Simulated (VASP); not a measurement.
Set up this calculation in VASP 6.6.1, as the native input.

```
Task                   : single point
Functional             : LDA
Potentials or basis    : VASP PAW LDA potentials, release 64 (Rh_pv)
Cutoff                 : 500 eV
k mesh                 : 20 × 20 × 20
Occupations            : gaussian, width 0.1 eV
Spin                   : no spin polarisation
Dipole correction      : no
Further INCAR settings : ALGO = Normal; EDIFF = 1e-06; NBANDS = 14
```

The structure of Rh lies in POSCAR:

```
Rh
1.0
    0.0000000000      1.8578853827      1.8578853827
    1.8578853827      0.0000000000      1.8578853827
    1.8578853827      1.8578853827      0.0000000000
Rh
1
Direct
    0.0000000000      0.0000000000      0.0000000000
```

The input as run:

INCAR

```
SYSTEM = Rh
  ALGO = Normal
  EDIFF = 1E-6
  ENCUT = 500
  GGA = CA
  GGA_COMPAT = .FALSE.
  ISIF = 2
  ISMEAR = 0
  LASPH = .TRUE.
  LCHARG = .FALSE.
  LREAL = .FALSE.
  LWAVE = .FALSE.
  NBANDS = 14
  NELM = 120
  PREC = Accurate
  SIGMA = 0.1
```

KPOINTS

```
k-points
0
G
  20 20 20
  0 0 0
```

Potentials or basis: VASP PAW LDA potentials, release 64 (Rh_pv).

The run is started by

```bash
$ cat potpaw_LDA.64/Rh_pv/POTCAR > POTCAR
$ mpirun -np 1 vasp_std > vasp.out
```

Results of the run:

| Quantity | Value |
| --- | --- |
| Pressure | 11.5 GPa |
| Band gap on the k mesh | zero (an odd number of electrons rules out a gap without spin polarisation) |

Caveat: the cell stands under pressure.

Wall time 24 s on 1 thread of Intel Xeon 8481C (shared host), peak memory 0.15 GiB.
